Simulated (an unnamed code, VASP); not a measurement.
# One calculation of Al2InN3, two programs

INCAR

```
PREC = Accurate
ENCUT = 520
EDIFF = 1E-7
ISMEAR = 0
SIGMA = 0.01
LREAL = False
LASPH = True
NELM = 80
ALGO = Normal
ISIF = 2
LWAVE = False
LCHARG = True
GGA = PE
LELF = True
LVHAR = True
NBANDS = 26
```

The input KPOINTS:

```
regular mesh
0
Gamma
  8 8 8
```

POSCAR

```
Al2InN3
1.0
   -1.6516647655      4.9934541899      2.3527493324
    1.6516647655     -4.9934541899      2.3527493324
    1.6516647655      4.9934541899     -2.3527493324
Al N In
2 3 1
Direct
    0.6716146606      1.0011716692      0.6704429914
    0.3307286779      0.0011716692      0.3295570086
    0.4578117915      0.2745205120      0.1832912795
    0.0912292325      0.2745205120      0.8167087205
    0.6957414195      0.1957414195      0.5000000000
    0.0028742180      0.0028742180      0.0000000000
```

Input for the unnamed code:

```yaml
crystal:
  lattice:
    - [-1.6516647655, 4.9934541899, 2.3527493324]
    - [1.6516647655, -4.9934541899, 2.3527493324]
    - [1.6516647655, 4.9934541899, -2.3527493324]
  atoms:
    - { symbol: Al, position: [0.6716146606, 1.0011716692, 0.6704429914] }
    - { symbol: "N", position: [0.4578117915, 0.274520512, 0.1832912795] }
    - { symbol: Al, position: [0.3307286779, 0.0011716692, 0.3295570086] }
    - { symbol: "N", position: [0.0912292325, 0.274520512, 0.8167087205] }
    - { symbol: In, position: [0.002874218, 0.002874218, 0.0] }
    - { symbol: "N", position: [0.6957414195, 0.1957414195, 0.5] }
kpoints:
  mp_grid: { grid: [8, 8, 8] }
hamiltonian:
  xc: pbe
scf:
  occupations: { method: fixed }
  n_extra_bands: 5
output:
  forces: true
  stress: true
  eigenvalues: true
```

Alike in both runs: task single point; functional PBE; k mesh 8 × 8 × 8; no spin polarisation.

```csv
,VASP,unnamed code
version,VASP 6.6.1,unnamed code
potentials or method,"VASP PAW PBE potentials, release 64 (Al, N, In_d)","plane waves, PAW"
plane-wave cutoff (eV),520,420
occupations,"gaussian, width 0.01 eV",fixed
valence electrons in the cell,34,34
```

```csv
,VASP,unnamed code,unnamed code less VASP
gap on the k mesh at the Fermi level (eV),1.34,1.35,+0.007
pressure (GPa),-8.7,-8.6,+0.09
rms of the force components (eV/Å),0.039,0.040,+0.0020
```

Cost of the runs:

|  | unnamed code | VASP |
| --- | --- | --- |
| wall time | 7.7 s | not given |
| run on | 2 threads | 1 core |
| processor | Arm Neoverse V1 | Intel Xeon 6975P-C (Granite Rapids) |
| launch command | `dft run input.yaml --threads 2 --pin off --max-ram 3686MiB --backend cpu --events-out ev --progress --plain --runs-dir out` | `mpirun -np 1 vasp_std > vasp.out` |

Each run was timed once on a host shared with other jobs, which can slow it. A time includes anything else that the run computed. The unnamed code was a development build.
